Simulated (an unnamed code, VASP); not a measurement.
## Two plane-wave programs on SiAg2HgSe4

```
Ag Hg Si Se
1.0
    -3.03258    3.03258    5.80814
     3.03258   -3.03258    5.80814
     3.03258    3.03258   -5.80814
Ag Hg Si Se
2 1 1 4
Direct
  0.00000 0.00000 0.00000
  0.75000 0.25000 0.50000
  0.25000 0.75000 0.50000
  0.50000 0.50000 0.00000
  0.15973 0.60670 0.99164
  0.39330 0.38493 0.55302
  0.61507 0.16809 0.00836
  0.83191 0.84027 0.44698
```

Alike in both runs: task single point; functional PBE; k mesh 6 × 6 × 6; no spin polarisation.

|  | VASP | unnamed code |
| --- | --- | --- |
| version | VASP 6.6.1 | unnamed code |
| potentials or method | VASP PAW PBE potentials, release 64 (Ag, Hg, Si, Se) | plane waves, PAW |
| plane-wave cutoff (eV) | 520 | 420 |
| occupations | gaussian, width 0.01 eV | fixed |
| valence electrons in the cell | 62 | 126 |

|  | VASP | unnamed code | unnamed code less VASP |
| --- | --- | --- | --- |
| gap on the k mesh at the Fermi level (eV) | 0.26 | 0.26 | -0.005 |
| pressure (GPa) | 0.1 | 0.0 | -0.08 |
| rms of the force components (eV/Å) | 0.009 | 0.000 | -0.0082 |

Atom by atom the forces differ by 0.008 eV/Å (rms over components). VASP's potentials hold 62 valence electrons a cell and the unnamed code's 126, so a difference there can come from the potentials and not from the codes.

Spin-orbit coupling is off throughout.

How long it took:

- unnamed code: 29 s of wall time on 2 threads of an Arm Neoverse V1, started by `dft run input.yaml --threads 2 --pin off --max-ram 3686MiB --backend cpu --events-out ev --progress --plain --runs-dir out`.

Each run was timed once on a host shared with other jobs, which can slow it. A run may also have computed things that aren't shown. The unnamed code was a development build.
